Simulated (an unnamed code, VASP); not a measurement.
## One calculation of Si, two programs

```
Si
1.0
    -3.47717    3.47717    1.91868
     3.47717   -3.47717    1.91868
     3.16721    3.16721   -1.91868
Si
4
Direct
  0.17873 0.17873 0.35746
  0.82127 0.82127 0.64254
  0.17873 0.82127 0.00000
  0.82127 0.17873 0.00000
```

Change from the starting cell: engineering shear strain xy -0.0933, equal normal strain along x and y +0.0000.

Alike in both runs: task single point; functional PBEsol; k mesh 10 × 10 × 10; occupations gaussian, width 0.03 eV; no spin polarisation.

```csv
,VASP,unnamed code
version,VASP 6.6.1,unnamed code
potentials or method,"VASP PAW PBE potentials, release 64 (Si)","scalar-relativistic, plane waves, PAW"
plane-wave cutoff (eV),520,420
valence electrons in the cell,16,16
```

VASP gave:

* gap on the k mesh at the Fermi level (eV): none
* pressure (GPa): -0.1
* traceless stress, the component that is largest in VASP (GPa): 3.13
* rms of the force components (eV/Å): 0.212

Question: Which values does the unnamed code return?

Answer: gap on the k mesh at the Fermi level (eV): none; pressure (GPa): -0.2; traceless stress, the component that is largest in VASP (GPa): 3.15; rms of the force components (eV/Å): 0.210.

VASP's potentials were made for PBE, not for PBEsol, and the unnamed code warns of the same on its side. Atom by atom the forces differ by 0.002 eV/Å (rms over components). A gap of «none» marks a metal or a gap that the smearing closes. With one functional, cell and mesh, what is left measures potentials, basis and numerics.

Cost of the runs:

- unnamed code: 9.7 s of wall time on 1 thread of an Intel Xeon Platinum 8375C (Ice Lake), started by `dft run input.yaml --threads 1 --pin off --max-ram 2048MiB --backend cpu --events-out ev --progress --plain --runs-dir out`.

Each run was timed once on a shared host, so it is rough. A time includes anything else that the run computed. The unnamed code was a development build.
